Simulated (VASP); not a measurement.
# CsRb3Tb (Pm-3m) in VASP: single point with PBE

Aim: the single point of CsRb3Tb with PBE.

Everything below comes from runs of VASP 6.6.1. Logs are shortened: lines on timing, memory, paths and dates and some standing lists are left out, and cuts for length are marked.

## (1) The cell of the first run

Symmetry: Pm-3m, No. 221, cubic system. The conventional cell has a = 5.610 Å, b = 5.610 Å, c = 5.610 Å, α = 90.00°, β = 90.00°, γ = 90.00°. Cs (site symmetry m-3m) has 12 Rb at 3.97 Å and 8 Tb at 4.86 Å within 5.2 Å. Rb (site symmetry 4/mmm) has 2 Tb at 2.81 Å within 3.7 Å. Within 3.7 Å of Tb (site symmetry m-3m) lie 6 Rb at 2.81 Å.

The cell was generated, and may not be a known phase.

## (2) Single point, PBE

INCAR reads:

```
SYSTEM = CsRb3Tb
PREC = Accurate
ENCUT = 690
EDIFF = 1E-6
ISMEAR = 0
SIGMA = 0.1
LREAL = .False.
LASPH = .True.
NELM = 300
ALGO = All
ISIF = 2
LWAVE = .False.
LCHARG = .False.
GGA = PE
NBANDS = 36
GGA_COMPAT = .False.
LMAXMIX = 6
ISEARCH = 1
KPAR = 4
```

KPOINTS reads:

```
Automatic mesh
0
Gamma
  4 4 4
  0 0 0
```

POSCAR reads:

```
CsRb3Tb
1.0
    5.6100569800      0.0000000000      0.0000000000
    0.0000000000      5.6100569800      0.0000000000
    0.0000000000      0.0000000000      5.6100569800
Cs Rb Tb
1 3 1
Direct
    0.0000000000      0.0000000000      0.0000000000
    0.0000000000      0.5000000000      0.5000000000
    0.5000000000      0.0000000000      0.5000000000
    0.5000000000      0.5000000000      0.0000000000
    0.5000000000      0.5000000000      0.5000000000
```

Potentials or basis: VASP PAW PBE potentials, release 64 (Cs_sv, Rb_sv, Tb).

Run with:

```sh
> cat potpaw_PBE.64/Cs_sv/POTCAR potpaw_PBE.64/Rb_sv/POTCAR potpaw_PBE.64/Tb/POTCAR > POTCAR
> mpirun -np 4 vasp_std > vasp.out
```

OUTCAR:

```text
SYSTEM = CsRb3Tb
   PREC = Accurate
   ENCUT = 690
   EDIFF = 1E-6
   ISMEAR = 0
   LREAL = .False.
   LASPH = .True.
   NELM = 300
   ISIF = 2
   GGA = PE

 ion  position               nearest neighbor table
   1  0.000  0.000  0.000-   2 3.97   3 3.97   4 3.97   2 3.97   3 3.97   2 3.97   4 3.97   2 3.97
                             3 3.97   4 3.97   3 3.97   4 3.97
   2  0.000  0.500  0.500-   5 2.81   5 2.81   4 3.97   1 3.97   1 3.97   4 3.97   1 3.97   3 3.97
                             1 3.97   3 3.97   4 3.97   3 3.97   4 3.97   3 3.97
   3  0.500  0.000  0.500-   5 2.81   5 2.81   4 3.97   1 3.97   1 3.97   4 3.97   2 3.97   4 3.97
                             2 3.97   4 3.97   1 3.97   2 3.97   1 3.97   2 3.97
   4  0.500  0.500  0.000-   5 2.81   5 2.81   3 3.97   1 3.97   2 3.97   3 3.97   2 3.97   1 3.97
                             3 3.97   3 3.97   1 3.97   2 3.97   2 3.97   1 3.97
   5  0.500  0.500  0.500-   2 2.81   3 2.81   4 2.81   4 2.81   3 2.81   2 2.81

  LATTYP: Found a simple cubic cell.
 ALAT       =     5.6100569800

  Lattice vectors:

 A1 = (   5.6100569800,   0.0000000000,   0.0000000000)
 A2 = (   0.0000000000,   5.6100569800,   0.0000000000)
 A3 = (   0.0000000000,   0.0000000000,   5.6100569800)

Analysis of symmetry for initial positions (statically):
=====================================================================
 Subroutine PRICEL returns:
 Original cell was already a primitive cell.

 Routine SETGRP: Setting up the symmetry group for a
 simple cubic supercell.

 Subroutine GETGRP returns: Found 48 space group operations
 (whereof 48 operations were pure point group operations)
 out of a pool of 48 trial point group operations.

The static configuration has the point symmetry O_h .

Analysis of symmetry for dynamics (positions and initial velocities):
=====================================================================
 Subroutine PRICEL returns:
 Original cell was already a primitive cell.

 Routine SETGRP: Setting up the symmetry group for a
 simple cubic supercell.

 Subroutine GETGRP returns: Found 48 space group operations
 (whereof 48 operations were pure point group operations)
 out of a pool of 48 trial point group operations.

The dynamic configuration has the point symmetry O_h .

 Subroutine INISYM returns: Found 48 space group operations
 (whereof 48 operations are pure point group operations),
 and found     1 'primitive' translations

----------------------------------------------------------------------------------------

                                     Primitive cell

  volume of cell :     176.5639

  direct lattice vectors                    reciprocal lattice vectors
     5.610056980  0.000000000  0.000000000     0.178251309  0.000000000  0.000000000
     0.000000000  5.610056980  0.000000000     0.000000000  0.178251309  0.000000000
     0.000000000  0.000000000  5.610056980     0.000000000  0.000000000  0.178251309

  length of vectors
     5.610056980  5.610056980  5.610056980     0.178251309  0.178251309  0.178251309

  position of ions in fractional coordinates (direct lattice)
     0.000000000  0.000000000  0.000000000
     0.000000000  0.500000000  0.500000000
     0.500000000  0.000000000  0.500000000
     0.500000000  0.500000000  0.000000000
     0.500000000  0.500000000  0.500000000

  ion indices of the primitive-cell ions
   primitive index   ion index
                 1           1
                 2           2
                 3           3
                 4           4
                 5           5

----------------------------------------------------------------------------------------

 KPOINTS: Automatic mesh

Automatic generation of k-mesh.
 Grid dimensions read from file:
 generate k-points for:    4    4    4

 Generating k-lattice:

  Cartesian coordinates                     Fractional coordinates (reciprocal lattice)
     0.044562827  0.000000000  0.000000000     0.250000000  0.000000000  0.000000000
     0.000000000  0.044562827  0.000000000     0.000000000  0.250000000  0.000000000
     0.000000000  0.000000000  0.044562827     0.000000000  0.000000000  0.250000000

  Length of vectors
     0.044562827  0.044562827  0.044562827

  Shift w.r.t. Gamma in fractional coordinates (k-lattice)
     0.000000000  0.000000000  0.000000000

 Subroutine IBZKPT returns following result:
 ===========================================

 Found     10 irreducible k-points:

 Following reciprocal coordinates:
            Coordinates               Weight
  0.000000  0.000000  0.000000      1.000000
  0.250000  0.000000  0.000000      6.000000
  0.500000  0.000000  0.000000      3.000000
  0.250000  0.250000  0.000000     12.000000
  0.500000  0.250000  0.000000     12.000000
  0.500000  0.500000  0.000000      3.000000
  0.250000  0.250000  0.250000      8.000000
  0.500000  0.250000  0.250000     12.000000
  0.500000  0.500000  0.250000      6.000000
  0.500000  0.500000  0.500000      1.000000
   k-points           NKPTS =     10   k-points in BZ     NKDIM =     10   number of bands    NBANDS=     36
   number of dos      NEDOS =    301   number of ions     NIONS =      5
   total plane-waves  NPLWV = 110592
   dimension x,y,z NGX =    48 NGY =   48 NGZ =   48
   dimension x,y,z NGXF=    96 NGYF=   96 NGZF=   96
   ions per type =               1   3   1
   NGX,Y,Z   is equivalent  to a cutoff of  14.22, 14.22, 14.22 a.u.
   NGXF,Y,Z  is equivalent  to a cutoff of  28.45, 28.45, 28.45 a.u.
 SYSTEM =  CsRb3Tb
   PREC   = accura    normal or accurate (medium, high low for compatibility)
   ISTART =      0    job   : 0-new  1-cont  2-samecut
   ICHARG =      2    charge: 1-file 2-atom 10-const
   ISPIN  =      1    spin polarized calculation?
   LNONCOLLINEAR =      F non collinear calculations
   LSORBIT =      F    spin-orbit coupling
   LASPH  =      T    aspherical Exc in radial PAW
   ENCUT  =  690.0 eV  50.71 Ry    7.12 a.u.  12.02 12.02 12.02*2*pi/ulx,y,z
   NELM   =    300;   NELMIN=  2; NELMDL= -5     # of ELM steps
   EDIFF  = 0.1E-05   stopping-criterion for ELM
   LREAL  =      F    real-space projection
   EDIFFG = 0.1E-04   stopping-criterion for IOM
   NSW    =      0    number of steps for IOM
   IBRION =     -1    ionic relax: 0-MD 1-quasi-New 2-CG
   NFREE  =      0    steps in history (QN), initial steepest desc. (CG)
   ISIF   =      2    stress and relaxation
   ISYM   =      2    0-nonsym 1-usesym 2-fastsym
   POTIM  = 0.5000    time-step for ionic-motion
   TEBEG  =    0.0;   TEEND  =   0.0 temperature during run
   PSTRESS=    0.0 pullay stress
   NELECT =      55.0000    total number of electrons
   NUPDOWN=      -1.0000    fix difference up-down
   EMIN   =  10.00;   EMAX   =-10.00  energy-range for DOS
   EFERMI =   0.00;   METHOD = LEGACY
   ISMEAR =     0;   SIGMA  =   0.10  broadening in eV -4-tet -1-fermi 0-gaus
   EFERMI_NEDOS =   21; number of points for ismear=-14 and -15
   IALGO  =     58    algorithm
   IMIX   =      4    mixing-type and parameters
     AMIX     =   0.40;   BMIX     =  1.00
     AMIX_MAG =   1.60;   BMIX_MAG =  1.00
  volume/ion in A,a.u.               =      35.31       238.30
  Fermi-wavevector in a.u.,A,eV,Ry     =   1.109758  2.097139 16.756443  1.231564
  Thomas-Fermi vector in A             =   2.246302
   LORBIT       =      0    0 simple, 1 ext, 2 COOP (PROOUT), +10 PAW based schemes
   GGA     = PE    functional components
   LHFCALC =     F    Hartree Fock is set to
   AEXX    =    0.0000 exact exchange contribution
   IVDW    =     0    specifies the selected vdW correction
   LEPSILON=     F    determine dielectric tensor
   LRPA    =     F    only Hartree local field effects (RPA)
 non-spin polarized calculation
 Gauss-broadening in eV      SIGMA  =   0.10
  energy-cutoff  :      690.00
  volume of cell :      176.56
 maximum number of plane-waves:      7312
   NGX = 25   NGY = 25   NGZ = 25

 number of electron      54.9999995 magnetization

 Free energy of the ion-electron system (eV)
  ---------------------------------------------------
  ext. energy  EPLUGINS =         0.00000000
  ---------------------------------------------------
  free energy    TOTEN  =         0.31531914 eV

  energy without entropy =        0.51570287  energy(sigma->0) =        0.41551101

 E-fermi :   3.3551     XC(G=0):  -8.7157

 val. band max:        3.3294197294   @ k =   0.5000   0.2500   0.0000
 cond. band min:       3.3677029469   @ k =   0.5000   0.0000   0.0000
 fundamental gap:      0.0382832175
 Fermi energy:         3.3550665947

 k-point     1 :       0.0000    0.0000    0.0000
  band No.  band energies     occupation
      1     -40.5582      2.00000
      2     -25.3950      2.00000
      3     -25.3302      2.00000
      4     -25.3302      2.00000
      5     -20.1048      2.00000
      6     -18.2729      2.00000
[... 28 lines left out ...]
     35       4.6172      0.00000
     36       4.6172      0.00000

 k-point     2 :       0.2500    0.0000    0.0000
  band No.  band energies     occupation
      1     -40.5578      2.00000
      2     -25.3988      2.00000
      3     -25.3551      2.00000
      4     -25.3300      2.00000
      5     -20.1054      2.00000
      6     -18.2713      2.00000
[... 28 lines left out ...]
     35       4.6061      0.00000
     36       5.8286      0.00000

 k-point     3 :       0.5000    0.0000    0.0000
  band No.  band energies     occupation
      1     -40.5575      2.00000
      2     -25.4094      2.00000
      3     -25.3727      2.00000
      4     -25.3298      2.00000
      5     -20.1061      2.00000
      6     -18.2696      2.00000
[... 28 lines left out ...]
     35       4.9769      0.00000
     36       5.3157      0.00000

 k-point     4 :       0.2500    0.2500    0.0000
  band No.  band energies     occupation
      1     -40.5575      2.00000
      2     -25.4005      2.00000
      3     -25.3699      2.00000
      4     -25.3420      2.00000
      5     -20.1056      2.00000
      6     -18.2696      2.00000
[... 28 lines left out ...]
     35       5.3599      0.00000
     36       5.6764      0.00000

 k-point     5 :       0.5000    0.2500    0.0000
  band No.  band energies     occupation
      1     -40.5571      2.00000
      2     -25.4091      2.00000
      3     -25.3866      2.00000
      4     -25.3447      2.00000
      5     -20.1058      2.00000
      6     -18.2680      2.00000
[... 28 lines left out ...]
     35       5.1167      0.00000
     36       5.4719      0.00000

 k-point     6 :       0.5000    0.5000    0.0000
  band No.  band energies     occupation
      1     -40.5567      2.00000
      2     -25.4087      2.00000
      3     -25.4087      2.00000
      4     -25.3509      2.00000
      5     -20.1055      2.00000
      6     -18.2663      2.00000
[... 28 lines left out ...]
     35       5.4586      0.00000
     36       5.7615      0.00000

 k-point     7 :       0.2500    0.2500    0.2500
  band No.  band energies     occupation
      1     -40.5571      2.00000
      2     -25.4015      2.00000
      3     -25.3697      2.00000
      4     -25.3697      2.00000
      5     -20.1053      2.00000
      6     -18.1215      2.00000
[... 28 lines left out ...]
     35       5.5903      0.00000
     36       5.6974      0.00000

 k-point     8 :       0.5000    0.2500    0.2500
  band No.  band energies     occupation
      1     -40.5567      2.00000
      2     -25.4088      2.00000
      3     -25.3906      2.00000
      4     -25.3695      2.00000
      5     -20.1050      2.00000
      6     -18.1190      2.00000
[... 28 lines left out ...]
     35       5.6181      0.00000
     36       5.8515      0.00000

 k-point     9 :       0.5000    0.5000    0.2500
  band No.  band energies     occupation
      1     -40.5564      2.00000
      2     -25.4085      2.00000
      3     -25.4085      2.00000
      4     -25.3799      2.00000
      5     -20.1041      2.00000
      6     -18.1165      2.00000
[... 28 lines left out ...]
     35       5.7747      0.00000
     36       6.1792      0.00000

 k-point    10 :       0.5000    0.5000    0.5000
  band No.  band energies     occupation
      1     -40.5560      2.00000
      2     -25.4083      2.00000
      3     -25.4083      2.00000
      4     -25.4083      2.00000
      5     -20.1027      2.00000
      6     -17.9596      2.00000
[... 28 lines left out ...]
     35       6.3170      0.00000
     36       7.0347      0.00000

------------------------ aborting loop because EDIFF is reached ----------------------------------------

  FORCE on cell =-STRESS in cart. coord.  units (eV):
  Direction    XX          YY          ZZ          XY          YZ          ZX
  --------------------------------------------------------------------------------------
  -------------------------------------------------------------------------------------
  Total       10.3794748     10.3794748     10.3794748      0.0000000      0.0000000     -0.0000000
  in kB       94.1855210     94.1855210     94.1855210      0.0000000      0.0000000     -0.0000000
  external PRESSURE =      94.1855210 kB  Pullay stress =       0.0000000 kB

 VOLUME and BASIS-vectors are now :
 -----------------------------------------------------------------------------
  energy-cutoff  :      690.00
  volume of cell :      176.56
      direct lattice vectors                 reciprocal lattice vectors
     5.610056980  0.000000000  0.000000000     0.178251309  0.000000000  0.000000000
     0.000000000  5.610056980  0.000000000     0.000000000  0.178251309  0.000000000
     0.000000000  0.000000000  5.610056980     0.000000000  0.000000000  0.178251309

 POSITION                                       TOTAL-FORCE (eV/Angst)
 -----------------------------------------------------------------------------------
      0.00000      0.00000      0.00000         0.000000      0.000000      0.000000
      0.00000      2.80503      2.80503         0.000000      0.000000      0.000000
      2.80503      0.00000      2.80503         0.000000      0.000000      0.000000
      2.80503      2.80503      0.00000         0.000000      0.000000      0.000000
      2.80503      2.80503      2.80503         0.000000      0.000000      0.000000
 -----------------------------------------------------------------------------------
    total drift:                                0.000000     -0.000000     -0.000000

  FREE ENERGIE OF THE ION-ELECTRON SYSTEM (eV)
  ---------------------------------------------------
  free  energy   TOTEN  =         0.3153191447 eV

  energy  without entropy=        0.5156976229  energy(sigma->0) =        0.41550838
```

It took 5.4 min on 4 MPI ranks of Intel Xeon Platinum 8259CL at 2.50GHz (Skylake/Cascade Lake), shared host; peak memory 0.46 GiB.

Results:

```
Free energy            : 0.3153 eV
Pressure               : 9.4 GPa
Band gap on the k mesh : zero (an odd number of electrons rules out a gap without spin polarisation)
```

Levels at points of the mesh, in eV from the Fermi level:
```csv
k point,band 24,band 25,band 26,band 27,band 28,band 29,band 30,band 31
"(0.00, 0.00, 0.00)",-0.99,-0.34,-0.34,-0.03,-0.03,-0.03,0.05,0.05
"(0.50, 0.00, 0.00)",-0.13,-0.13,-0.06,0.01,0.01,0.02,0.03,0.21
"(0.50, 0.50, 0.00)",-0.13,-0.10,-0.05,-0.05,0.03,0.11,0.11,0.33
"(0.50, 0.50, 0.50)",-0.16,-0.16,-0.16,-0.14,0.27,0.27,0.27,0.80
```

Caveat: the cell stands under pressure; spin-orbit coupling is left out, which moves the levels of the heavy elements; semilocal functionals describe open f shells poorly, which spoils levels, moments and volumes.

The gap in the log of VASP goes by the Fermi energy; the results here count the filled bands.